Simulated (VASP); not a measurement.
**Zn3SnO: relaxation of cell and atoms with PBE**

Crystal: Zn3SnO.

```
Zn Sn O
1.0
     9.35891    0.00000    0.00000
     0.00000    3.25736    0.00000
     0.00000    0.00000    5.31230
Zn Sn O
6 2 2
Cartesian
  0.7768 1.6287 1.5066
  8.5821 1.6287 3.8057
  3.9027 1.6287 1.5066
  5.4562 1.6287 3.8057
  2.3397 0.0000 4.5898
  7.0192 0.0000 0.7225
  2.3397 1.6287 0.3952
  7.0192 1.6287 4.9171
  0.0000 0.0000 2.6562
  4.6795 0.0000 2.6562
```

The cell was built from a structure type or drawn by symmetry, and may not be a known phase.

- Program: VASP 6.6.1
- Task: relaxation of cell and atoms
- Functional: PBE
- Potentials or basis: VASP PAW PBE potentials, release 64 (Zn, Sn_d, O)
- Cutoff: 600 eV
- k mesh: 2 × 4 × 2
- Occupations: gaussian, width 0.15 eV
- Spin: no spin polarisation
- Dipole correction: no
- Further INCAR settings: ALGO = Normal; EDIFF = 1e-07; IBRION = 2; EDIFFG = -0.08; NSW = 36; ISIF = 3

```json
{
  "Relaxed volume": "18.35 Å³/atom",
  "Relaxed cell": "a = 8.616 Å, b = 2.975 Å, c = 7.159 Å, α = 90.00°, β = 90.00°, γ = 90.00°",
  "Space group after relaxing (to 0.1 Å)": "Pmma (No. 51)",
  "Energy gained by relaxing": "2479.6 meV/atom",
  "Ionic steps": "36",
  "Pressure after relaxing": "-0.2 GPa",
  "Largest force after relaxing": "0.074 eV/Å",
  "Band gap on the k mesh": "zero (bands 56 and 57 overlap by 0.63 eV)"
}
```

Forces in eV/Å, atoms in the order of the input:
```
Zn  -0.032  0.000  0.049
Zn   0.032  0.000 -0.049
Zn   0.032  0.000  0.049
Zn  -0.032  0.000 -0.049
Zn   0.000  0.000 -0.074
Zn   0.000  0.000  0.074
Sn   0.000  0.000 -0.021
Sn   0.000  0.000  0.021
O    0.000  0.000  0.000
O    0.000  0.000  0.000
```

Stress tensor (GPa, compression positive):
```
-0.27  0.00  0.00
 0.00 -0.29  0.00
 0.00  0.00 -0.16
```

Step by step:
```tsv
step	energy change (eV)	largest force (eV/Å)	pressure (GPa)	volume (Å³)
1	0.0000	16.2416	74.50	161.95
2	-11.0762	8.6003	-3.65	410.21
3	-21.8529	2.4503	-0.85	250.52
4	-21.9987	2.2959	-0.21	245.60
5	-22.2134	2.1737	2.54	229.58
6	-22.2127	2.0875	2.22	231.09
7	-22.9345	0.3517	-3.08	243.56
8	-22.9487	0.5113	-2.60	241.88
9	-23.1759	0.5444	-1.52	232.02
10	-23.2909	0.7389	0.02	221.61
11	-23.2962	0.8604	0.51	218.84
12	-23.4648	0.7248	0.69	214.80
13	-23.6242	1.0920	1.04	207.48
14	-23.6678	1.6792	2.96	192.27
15	-23.7166	1.6711	2.91	191.73
16	-23.8508	1.5885	2.86	190.04
17	-24.0337	1.6007	3.06	186.45
18	-24.0290	1.5263	4.94	178.50
19	-24.2366	1.1230	2.90	181.19
20	-24.4710	0.6043	-2.00	189.34
21	-24.5255	0.5599	-1.69	187.87
22	-24.6501	0.3863	-0.61	183.47
23	-24.6290	0.4871	2.35	174.66
24	-24.6956	0.1358	0.39	179.97
25	-24.6975	0.1069	0.67	179.07
26	-24.7060	0.1344	0.28	180.04
27	-24.7091	0.1684	-0.17	181.22
28	-24.7147	0.1330	-0.09	181.26
29	-24.7229	0.1700	0.16	181.40
30	-24.7290	0.1754	0.11	181.73
31	-24.7454	0.1783	-0.06	182.70
32	-24.7622	0.2235	-0.43	184.62
33	-24.7750	0.1651	-0.24	184.03
34	-24.7912	0.0946	0.28	182.27
35	-24.7953	0.0806	-0.08	183.12
36	-24.7957	0.0744	-0.24	183.49
```

Final structure:
```
CELL_PARAMETERS angstrom
8.61595 0.00000 0.00000
0.00000 2.97490 0.00000
0.00000 0.00000 7.15865
ATOMIC_POSITIONS crystal
Zn 0.01462 0.50000 0.28911
Zn 0.98538 0.50000 0.71089
Zn 0.48538 0.50000 0.28911
Zn 0.51462 0.50000 0.71089
Zn 0.25000 0.00000 0.64857
Zn 0.75000 0.00000 0.35143
Sn 0.25000 0.50000 0.04036
Sn 0.75000 0.50000 0.95964
O 0.00000 0.00000 0.50000
O 0.50000 0.00000 0.50000
```

Levels at points of the mesh, in eV from the Fermi level:
```
           k point  band 54  band 55  band 56  band 57  band 58  band 59
(0.00, 0.00, 0.00)    -2.77    -1.26    -0.15     0.04     0.22     0.30
(0.50, 0.00, 0.00)    -2.79    -1.59    -1.59     0.15     0.15     2.39
(0.00, 0.50, 0.00)    -1.81    -0.90    -0.07    -0.03     0.67     0.68
(0.50, 0.50, 0.00)    -1.98    -0.51    -0.51     0.37     0.37     1.12
(0.00, 0.00, 0.50)    -2.54    -1.29    -0.92    -0.01     0.73     1.39
(0.50, 0.00, 0.50)    -2.79    -0.56    -0.56    -0.47    -0.47     1.35
(0.00, 0.50, 0.50)    -1.97    -1.48    -1.19     0.85     1.04     1.20
(0.50, 0.50, 0.50)    -1.69    -0.65    -0.65    -0.39    -0.39     1.40
```

Wall time 47 min on 1 thread of Intel(R) Xeon(R) 6975P-C (Granite Rapids), with other jobs on the host, peak memory 0.39 GiB.

Caveat: the k points lie up to 0.53 Å⁻¹ apart in the final cell, too coarse for converged energies and pressures of a metal; semilocal functionals underestimate gaps, so a narrow gap can read as zero; a cell axis changed by over 15 % at a fixed basis, so the end point is rough; spin-orbit coupling is left out, which moves the levels of the heavy elements; the relaxation stopped at a loose force limit of 0.08 eV/Å, so its end isn't a converged minimum.
